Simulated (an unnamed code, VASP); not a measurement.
**Sc2Al: VASP beside the unnamed code**

```xyz
3
Lattice="1.6268 0.9392 7.2357 -1.6268 0.9392 7.2357 0.0000 -1.8785 7.2357" Properties=species:S:1:pos:R:3 pbc="T T T"
Sc    0.0000    0.0000   16.7557
Sc    0.0000    0.0000    4.9515
Al    0.0000    0.0000    0.0000
```

Alike in both runs: functional PBE; k mesh 6 × 6 × 6; occupations gaussian, width 0.1 eV; no spin polarisation.

The unnamed code relaxed the structure, and its values are those at the end. VASP's run is a single point on that final structure, the one shown.

```csv
,VASP,unnamed code
version,VASP 6.6.1,unnamed code
potentials or method,"VASP PAW PBE potentials, release 64 (Sc_sv, Al), cutoff 520 eV","scalar-relativistic, plane waves, PAW"
valence electrons in the cell,25,25
```

```csv
,VASP,unnamed code,unnamed code less VASP
gap on the k mesh at the Fermi level (eV),none,none,-
pressure (GPa),0.2,0.2,-0.05
rms of the force components (eV/Å),0.003,0.003,-0.0006
```

A gap of «none» marks a metal or a gap that the smearing closes. With one functional, cell and mesh, what is left measures potentials, basis and numerics.

The k mesh is coarse, so the values compare programs but aren't converged.

How long it took:

- unnamed code: 24 s of wall time on 1 thread of an Arm Neoverse V2, started by `dft run input.yaml --threads 1 --pin off --max-ram 2560MiB --backend cpu --events-out ev --progress --plain --runs-dir out`.

Each run was timed once on a shared host, so it is rough. The unnamed code's time covers its whole relaxation, of 12 steps. The unnamed code was a development build. These times show the scale of the cost.
